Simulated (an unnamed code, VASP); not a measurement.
## Two plane-wave programs on MnGe5

```
CELL_PARAMETERS angstrom
4.30102 0.00000 0.00000
0.00000 4.30102 0.00000
0.00000 0.00000 6.22259
ATOMIC_POSITIONS crystal
Mn 0.00000 0.00000 0.00000
Ge 0.00000 0.50000 0.78138
Ge 0.50000 0.50000 0.50000
Ge 0.50000 0.00000 0.78138
Ge 0.00000 0.50000 0.21862
Ge 0.50000 0.00000 0.21862
```

Alike in both runs: functional PBE; k mesh 4 × 4 × 3; occupations gaussian, width 0.2 eV; collinear spin.

The unnamed code relaxed the structure, and its values are those at the end. VASP's run is a single point on that final structure, the one shown.

|  | VASP | unnamed code |
| --- | --- | --- |
| version | VASP 6.6.1 | unnamed code |
| potentials or method | VASP PAW PBE potentials, release 64 (Mn_pv, Ge_d) | scalar-relativistic, plane waves, PAW |
| plane-wave cutoff (eV) | 500 | 420 |
| valence electrons in the cell | 83 | 85 |

```csv
,VASP,unnamed code,unnamed code less VASP
gap on the k mesh at the Fermi level (eV),none,none,-
pressure (GPa),-0.4,-0.4,0.00
rms of the force components (eV/Å),0.036,0.032,-0.0033
net moment per atom (μB),0.34,0.34,-0.001
size of the moment on the site where the two differ most (μB),2.15,2.10,-0.048
```

Site moments also hang on the region over which each program counts them. A gap of «none» marks a metal or a gap that the smearing closes. VASP's potentials hold 83 valence electrons a cell and the unnamed code's 85, so a difference there can come from the potentials and not from the codes.

The k mesh is coarse, so the values compare programs but aren't converged.

Time and hardware:

|  | unnamed code | VASP |
| --- | --- | --- |
| wall time | 72 s | not given |
| run on | 1 thread | 1 core |
| processor | Arm Neoverse V2 | virtual AMD Turin |
| launch command | `dft run input.yaml --threads 1 --pin off --max-ram 2560MiB --backend cpu --events-out ev --progress --plain --runs-dir out` | `mpirun -np 1 vasp_std > vasp.out` |

Each run was timed once on a shared host, so it is rough. The unnamed code's time covers its whole relaxation, of 5 steps. The unnamed code was a development build. These times show the scale of the cost.
